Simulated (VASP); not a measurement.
# Cu2O (Pn-3m) in VASP: further runs

Cu2O is run at these levels: PBE; tasks: single point.

All numbers are computed with VASP 6.6.1; they aren't measurements. Logs are shortened: lines on timing, memory, paths and dates and some standing lists are left out, and cuts for length are marked.

**What was measured.**

“Importance of surface oxygen vacancies for ultrafast hot carrier relaxation and transport in Cu2O”, 2021, arxiv:2103.03167 quotes, for a bulk crystal of Cu2O: band gap 2.17 eV (direct).

How close the calculation comes is told below.

### 1 The cell of the first run

It takes space group Pn-3m (No. 224, cubic). The conventional cell has a = 4.298 Å, b = 4.298 Å, c = 4.298 Å, α = 90.00°, β = 90.00°, γ = 90.00°. Cu (site symmetry -3m) has 2 O at 1.86 Å within 2.5 Å. O (site symmetry -43m) has 4 Cu at 1.86 Å within 2.5 Å.

### 2 Single point, PBE

Contents of INCAR:

```
SYSTEM = Cu2O
  PREC = Accurate
  ENCUT = 600
  EDIFF = 1E-6
  ISMEAR = 0
  SIGMA = 0.02
  LREAL = .FALSE.
  LASPH = .TRUE.
  NELM = 120
  ALGO = Normal
  ISIF = 2
  LWAVE = .FALSE.
  LCHARG = .TRUE.
  GGA = PE
  LELF = .TRUE.
  LVHAR = .TRUE.
  NBANDS = 37
  GGA_COMPAT = .FALSE.
```

Contents of KPOINTS:

```
Automatic mesh
0
G
  12 12 12
  0 0 0
```

Contents of POSCAR:

```
Cu2O
1.0
    4.2981895441      0.0000000000      0.0000000000
    0.0000000000      4.2981895441      0.0000000000
    0.0000000000      0.0000000000      4.2981895441
Cu O
4 2
Direct
    0.2500000000      0.2500000000      0.2500000000
    0.2500000000      0.7500000000      0.7500000000
    0.7500000000      0.7500000000      0.2500000000
    0.7500000000      0.2500000000      0.7500000000
    0.0000000000      0.0000000000      0.0000000000
    0.5000000000      0.5000000000      0.5000000000
```

Potentials or basis: VASP PAW PBE potentials, release 64 (Cu, O).

Command:

```bash
$ cat potpaw_PBE.64/Cu/POTCAR potpaw_PBE.64/O/POTCAR > POTCAR
$ mpirun -np 1 vasp_std > vasp.out
```

OUTCAR:

```text
SYSTEM = Cu2O
   PREC = Accurate
   ENCUT = 600
   EDIFF = 1E-6
   ISMEAR = 0
   LREAL = .FALSE.
   LASPH = .TRUE.
   NELM = 120
   ISIF = 2
   GGA = PE

 ion  position               nearest neighbor table
   1  0.250  0.250  0.250-   5 1.86   6 1.86
   2  0.250  0.750  0.750-   5 1.86   6 1.86
   3  0.750  0.750  0.250-   5 1.86   6 1.86
   4  0.750  0.250  0.750-   5 1.86   6 1.86
   5  0.000  0.000  0.000-   1 1.86   2 1.86   3 1.86   4 1.86
   6  0.500  0.500  0.500-   1 1.86   2 1.86   3 1.86   4 1.86

  LATTYP: Found a simple cubic cell.
 ALAT       =     4.2981895441

  Lattice vectors:

 A1 = (   4.2981895441,   0.0000000000,   0.0000000000)
 A2 = (   0.0000000000,   4.2981895441,   0.0000000000)
 A3 = (   0.0000000000,   0.0000000000,   4.2981895441)

Analysis of symmetry for initial positions (statically):
=====================================================================
 Subroutine PRICEL returns:
 Original cell was already a primitive cell.

 Routine SETGRP: Setting up the symmetry group for a
 simple cubic supercell.

 Subroutine GETGRP returns: Found 48 space group operations
 (whereof 24 operations were pure point group operations)
 out of a pool of 48 trial point group operations.

The static configuration has the point symmetry T_d .
 The point group associated with its full space group is O_h .

Analysis of symmetry for dynamics (positions and initial velocities):
=====================================================================
 Subroutine PRICEL returns:
 Original cell was already a primitive cell.

 Routine SETGRP: Setting up the symmetry group for a
 simple cubic supercell.

 Subroutine GETGRP returns: Found 48 space group operations
 (whereof 24 operations were pure point group operations)
 out of a pool of 48 trial point group operations.

The dynamic configuration has the point symmetry T_d .
 The point group associated with its full space group is O_h .

 Subroutine INISYM returns: Found 48 space group operations
 (whereof 24 operations are pure point group operations),
 and found     1 'primitive' translations

----------------------------------------------------------------------------------------

                                     Primitive cell

  volume of cell :      79.4066

  direct lattice vectors                    reciprocal lattice vectors
     4.298189544  0.000000000  0.000000000     0.232656096  0.000000000  0.000000000
     0.000000000  4.298189544  0.000000000     0.000000000  0.232656096  0.000000000
     0.000000000  0.000000000  4.298189544     0.000000000  0.000000000  0.232656096

  length of vectors
     4.298189544  4.298189544  4.298189544     0.232656096  0.232656096  0.232656096

  position of ions in fractional coordinates (direct lattice)
     0.250000000  0.250000000  0.250000000
     0.250000000  0.750000000  0.750000000
     0.750000000  0.750000000  0.250000000
     0.750000000  0.250000000  0.750000000
     0.000000000  0.000000000  0.000000000
     0.500000000  0.500000000  0.500000000

  ion indices of the primitive-cell ions
   primitive index   ion index
                 1           1
                 2           2
                 3           3
                 4           4
                 5           5
                 6           6

----------------------------------------------------------------------------------------

 KPOINTS: Automatic mesh

Automatic generation of k-mesh.
 Grid dimensions read from file:
 generate k-points for:   12   12   12

 Generating k-lattice:

  Cartesian coordinates                     Fractional coordinates (reciprocal lattice)
     0.019388008  0.000000000  0.000000000     0.083333333  0.000000000  0.000000000
     0.000000000  0.019388008  0.000000000     0.000000000  0.083333333  0.000000000
     0.000000000  0.000000000  0.019388008     0.000000000  0.000000000  0.083333333

  Length of vectors
     0.019388008  0.019388008  0.019388008

  Shift w.r.t. Gamma in fractional coordinates (k-lattice)
     0.000000000  0.000000000  0.000000000

 Subroutine IBZKPT returns following result:
 ===========================================

 Found     84 irreducible k-points:

 Following reciprocal coordinates:
            Coordinates               Weight
  0.000000  0.000000  0.000000      1.000000
  0.083333  0.000000  0.000000      6.000000
  0.166667  0.000000  0.000000      6.000000
  0.250000  0.000000  0.000000      6.000000
  0.333333  0.000000  0.000000      6.000000
  0.416667  0.000000  0.000000      6.000000
[... 16 lines left out ...]
  0.333333  0.333333  0.000000     12.000000
  0.416667  0.333333  0.000000     24.000000
 [... further k-points ...]
   k-points           NKPTS =     84   k-points in BZ     NKDIM =     84   number of bands    NBANDS=     37
   number of dos      NEDOS =    301   number of ions     NIONS =      6
   total plane-waves  NPLWV =  46656
   dimension x,y,z NGX =    36 NGY =   36 NGZ =   36
   dimension x,y,z NGXF=    72 NGYF=   72 NGZF=   72
   ions per type =               4   2
   NGX,Y,Z   is equivalent  to a cutoff of  13.92, 13.92, 13.92 a.u.
   NGXF,Y,Z  is equivalent  to a cutoff of  27.85, 27.85, 27.85 a.u.
 SYSTEM =  Cu2O
   PREC   = accura    normal or accurate (medium, high low for compatibility)
   ISTART =      0    job   : 0-new  1-cont  2-samecut
   ICHARG =      2    charge: 1-file 2-atom 10-const
   ISPIN  =      1    spin polarized calculation?
   LNONCOLLINEAR =      F non collinear calculations
   LSORBIT =      F    spin-orbit coupling
   LASPH  =      T    aspherical Exc in radial PAW
   ENCUT  =  600.0 eV  44.10 Ry    6.64 a.u.   8.58  8.58  8.58*2*pi/ulx,y,z
   NELM   =    120;   NELMIN=  2; NELMDL= -5     # of ELM steps
   EDIFF  = 0.1E-05   stopping-criterion for ELM
   LREAL  =      F    real-space projection
   EDIFFG = 0.1E-04   stopping-criterion for IOM
   NSW    =      0    number of steps for IOM
   IBRION =     -1    ionic relax: 0-MD 1-quasi-New 2-CG
   NFREE  =      0    steps in history (QN), initial steepest desc. (CG)
   ISIF   =      2    stress and relaxation
   ISYM   =      2    0-nonsym 1-usesym 2-fastsym
   POTIM  = 0.5000    time-step for ionic-motion
   TEBEG  =    0.0;   TEEND  =   0.0 temperature during run
   PSTRESS=    0.0 pullay stress
   NELECT =      56.0000    total number of electrons
   NUPDOWN=      -1.0000    fix difference up-down
   EMIN   =  10.00;   EMAX   =-10.00  energy-range for DOS
   EFERMI =   0.00;   METHOD = LEGACY
   ISMEAR =     0;   SIGMA  =   0.02  broadening in eV -4-tet -1-fermi 0-gaus
   EFERMI_NEDOS =   21; number of points for ismear=-14 and -15
   IALGO  =     38    algorithm
   IMIX   =      4    mixing-type and parameters
     AMIX     =   0.40;   BMIX     =  1.00
     AMIX_MAG =   1.60;   BMIX_MAG =  1.00
  volume/ion in A,a.u.               =      13.23        89.31
  Fermi-wavevector in a.u.,A,eV,Ry     =   1.457198  2.753705 28.890971  2.123426
  Thomas-Fermi vector in A             =   2.574028
   LORBIT       =      0    0 simple, 1 ext, 2 COOP (PROOUT), +10 PAW based schemes
   GGA     = PE    functional components
   LHFCALC =     F    Hartree Fock is set to
   AEXX    =    0.0000 exact exchange contribution
   IVDW    =     0    specifies the selected vdW correction
   LEPSILON=     F    determine dielectric tensor
   LRPA    =     F    only Hartree local field effects (RPA)
 non-spin polarized calculation
 Gauss-broadening in eV      SIGMA  =   0.02
  energy-cutoff  :      600.00
  volume of cell :       79.41
 maximum number of plane-waves:      2680
 NGX is ok and might be reduce to    36

 number of electron      55.9999966 magnetization

 Free energy of the ion-electron system (eV)
  ---------------------------------------------------
  ext. energy  EPLUGINS =         0.00000000
  ---------------------------------------------------
  free energy    TOTEN  =       -27.29229806 eV

  energy without entropy =      -27.29229806  energy(sigma->0) =      -27.29229806

 E-fermi :   4.6073     XC(G=0): -10.9019

 val. band max:        4.4756612314   @ k =   0.0000   0.0000   0.0000
 cond. band min:       4.9559099385   @ k =   0.0000   0.0000   0.0000
 fundamental gap:      0.4802487072
 Fermi energy:         4.6073336222

 k-point     1 :       0.0000    0.0000    0.0000
  band No.  band energies     occupation
      1     -15.4654      2.00000
      2     -14.7778      2.00000
      3      -2.5437      2.00000
      4      -2.5437      2.00000
      5      -2.5437      2.00000
      6      -0.2203      2.00000
[... 29 lines left out ...]
     36      13.7209      0.00000
     37      13.7209      0.00000

 k-point     2 :       0.0833    0.0000    0.0000
  band No.  band energies     occupation
      1     -15.4536      2.00000
      2     -14.7891      2.00000
      3      -2.5274      2.00000
      4      -2.5184      2.00000
      5      -2.5184      2.00000
      6      -0.4686      2.00000
[... 29 lines left out ...]
     36      13.5422      0.00000
     37      13.5422      0.00000

 k-point     3 :       0.1667    0.0000    0.0000
  band No.  band energies     occupation
      1     -15.4186      2.00000
      2     -14.8227      2.00000
      3      -2.4785      2.00000
      4      -2.4445      2.00000
      5      -2.4445      2.00000
      6      -0.7675      2.00000
[... 29 lines left out ...]
     36      13.1468      0.00000
     37      13.1468      0.00000
[... 761 lines left out ...]
 k-point    23 :       0.3333    0.3333    0.0000
  band No.  band energies     occupation
      1     -15.1929      2.00000
      2     -15.0199      2.00000
      3      -2.6312      2.00000
      4      -2.3429      2.00000
      5      -1.7138      2.00000
      6      -1.5299      2.00000
[... 29 lines left out ...]
     36      12.8927      0.00000
     37      15.3681      0.00000

 k-point    24 :       0.4167    0.3333    0.0000
  band No.  band energies     occupation
      1     -15.1482      2.00000
      2     -15.0586      2.00000
      3      -2.6235      2.00000
      4      -2.4680      2.00000
      5      -1.6433      2.00000
      6      -1.4881      2.00000
[... 29 lines left out ...]
     36      12.6681      0.00000
     37      15.8647      0.00000

 [... further k-points ...]

------------------------ aborting loop because EDIFF is reached ----------------------------------------

  FORCE on cell =-STRESS in cart. coord.  units (eV):
  Direction    XX          YY          ZZ          XY          YZ          ZX
  --------------------------------------------------------------------------------------
  -------------------------------------------------------------------------------------
  Total        0.3139305      0.3139305      0.3139305     -0.0000000      0.0000000      0.0000000
  in kB        6.3341355      6.3341355      6.3341355     -0.0000000      0.0000000      0.0000000
  external PRESSURE =       6.3341355 kB  Pullay stress =       0.0000000 kB

 VOLUME and BASIS-vectors are now :
 -----------------------------------------------------------------------------
  energy-cutoff  :      600.00
  volume of cell :       79.41
      direct lattice vectors                 reciprocal lattice vectors
     4.298189544  0.000000000  0.000000000     0.232656096  0.000000000  0.000000000
     0.000000000  4.298189544  0.000000000     0.000000000  0.232656096  0.000000000
     0.000000000  0.000000000  4.298189544     0.000000000  0.000000000  0.232656096

 POSITION                                       TOTAL-FORCE (eV/Angst)
 -----------------------------------------------------------------------------------
      1.07455      1.07455      1.07455         0.000000     -0.000000     -0.000000
      1.07455      3.22364      3.22364         0.000000      0.000000     -0.000000
      3.22364      3.22364      1.07455        -0.000000      0.000000      0.000000
      3.22364      1.07455      3.22364        -0.000000     -0.000000      0.000000
      0.00000      0.00000      0.00000         0.000000      0.000000     -0.000000
      2.14909      2.14909      2.14909         0.000000      0.000000      0.000000
 -----------------------------------------------------------------------------------
    total drift:                                0.000000      0.000000      0.000000

  FREE ENERGIE OF THE ION-ELECTRON SYSTEM (eV)
  ---------------------------------------------------
  free  energy   TOTEN  =       -27.2922980640 eV

  energy  without entropy=      -27.2922980640  energy(sigma->0) =      -27.29229806
```

It took 5.8 min on 1 thread of Oxide Virtual Turin-like, shared host; peak memory 0.32 GiB.

Results:

```yaml
Free_energy: -27.2923 eV
Pressure: 0.6 GPa
Band_gap_on_the_k_mesh: 0.48 eV
```

Levels at points of the mesh, in eV from the valence-band top:
```
           k point  band 24  band 25  band 26  band 27  band 28  band 29  band 30  band 31  band 32  band 33
(0.00, 0.00, 0.00)    -1.51    -1.51     0.00     0.00     0.00     0.48     1.34     1.34     7.79     7.79
(0.50, 0.00, 0.00)    -1.62    -1.15    -1.15    -0.38    -0.38     2.21     2.21     4.25     4.25     7.29
(0.50, 0.50, 0.00)    -1.42    -1.16    -1.16    -0.63    -0.63     1.91     1.91     3.81     3.81     6.74
(0.50, 0.50, 0.50)    -1.56    -0.97    -0.55    -0.55    -0.55     2.51     2.51     2.51     4.80     4.80
```

Caveat: semilocal functionals underestimate gaps, and a narrow one can read as zero.

### 3 Single point, PBE

Contents of INCAR:

```
ALGO = Normal ; EDIFF = 1E-6
ENCUT = 600 ; GGA = PE
GGA_COMPAT = False ; ISIF = 2
ISMEAR = 0 ; LASPH = True
LCHARG = False ; LREAL = False
LWAVE = False ; NBANDS = 37
NELM = 120 ; PREC = Accurate
SIGMA = 0.02
```

Contents of KPOINTS:

```
k-points
0
Gamma
  12 12 12
```

POSCAR is that of step 2.

Potentials or basis: VASP PAW PBE potentials, release 64 (Cu, O).

Command:

```bash
$ cat potpaw_PBE.64/Cu/POTCAR potpaw_PBE.64/O/POTCAR > POTCAR
$ mpirun -np 1 vasp_std > vasp.out
```

Wall time 6.8 min (1 thread of Oxide Virtual Turin-like, shared host); peak memory 0.32 GiB.

Results (log left out):

- Free energy: -27.2923 eV
- Pressure: 0.6 GPa
- Band gap on the k mesh: 0.48 eV

Levels at points of the mesh, in eV from the valence-band top:
```csv
k point,band 24,band 25,band 26,band 27,band 28,band 29,band 30,band 31,band 32,band 33
"(0.00, 0.00, 0.00)",-1.51,-1.51,0.00,0.00,0.00,0.48,1.34,1.34,7.79,7.79
"(0.50, 0.00, 0.00)",-1.62,-1.15,-1.15,-0.38,-0.38,2.21,2.21,4.25,4.25,7.29
"(0.50, 0.50, 0.00)",-1.42,-1.16,-1.16,-0.63,-0.63,1.91,1.91,3.81,3.81,6.74
"(0.50, 0.50, 0.50)",-1.56,-0.97,-0.55,-0.55,-0.55,2.51,2.51,2.51,4.80,4.80
```

Caveat: semilocal functionals underestimate gaps, and a narrow one can read as zero.

### 4 Against experiment

Step 2. Measured gap of Cu2O: 2.17 eV (direct; quoted in “Importance of surface oxygen vacancies for ultrafast hot carrier relaxation and transport in Cu2O”, 2021, arxiv:2103.03167). This calculation gives 0.48 eV (-1.69 eV). So large a miss can be the level of theory's own, or it may mean another phase, state or a wrong row. The value is that of PBE on a finite k mesh, which can miss the band edges, without temperature or zero-point motion. Semilocal functionals fall short of measured gaps as a rule.

Step 3. Against the measured gap of Cu2O, 2.17 eV (direct; quoted in “Importance of surface oxygen vacancies for ultrafast hot carrier relaxation and transport in Cu2O”, 2021, arxiv:2103.03167), the calculated 0.48 eV is off by -1.69 eV. So large a miss can be the level of theory's own, or it may mean another phase, state or a wrong row. The value is that of PBE on a finite k mesh, which can miss the band edges, without temperature or zero-point motion. Semilocal functionals fall short of measured gaps as a rule.
